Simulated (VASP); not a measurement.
# Sr: single point with PBE

Sr:

```
Sr
1.0
     4.56854    0.00000    0.00000
    -2.28427    3.95648    0.00000
     0.00000    0.00000    6.85464
Sr
2
Direct
  0.33333 0.66667 0.25000
  0.66667 0.33333 0.75000
```

This isn't the form of Sr at room conditions, which is fcc.

```json
{
  "Program": "VASP 6.6.1",
  "Task": "single point",
  "Functional": "PBE",
  "Potentials or basis": "VASP PAW PBE potentials, release 64 (Sr_sv)",
  "Cutoff": "520 eV",
  "k mesh": "15 × 15 × 8",
  "Occupations": "gaussian, width 0.15 eV",
  "Spin": "no spin polarisation"
}
```

```
Pressure               : -1.0 GPa
Band gap on the k mesh : zero (bands 10 and 11 overlap by 0.36 eV)
```

Stress tensor (GPa, compression positive):
```
-1.47  0.00  0.00
 0.00 -1.47  0.00
 0.00  0.00 -0.17
```

Levels at points of the mesh, in eV from the Fermi level:
```csv
k point,band 7,band 8,band 9,band 10,band 11,band 12,band 13,band 14
"(0.00, 0.00, 0.00)",-18.78,-18.77,-3.48,-0.85,0.24,2.05,2.05,2.51
"(0.00, 0.00, 0.50)",-18.79,-18.79,-2.52,-2.52,1.48,1.48,1.98,1.98
```

It took 3.4 min on 1 thread of AMD EPYC 9R45 96-Core Processor (Zen 5), with other jobs on the host, peak memory 0.38 GiB.
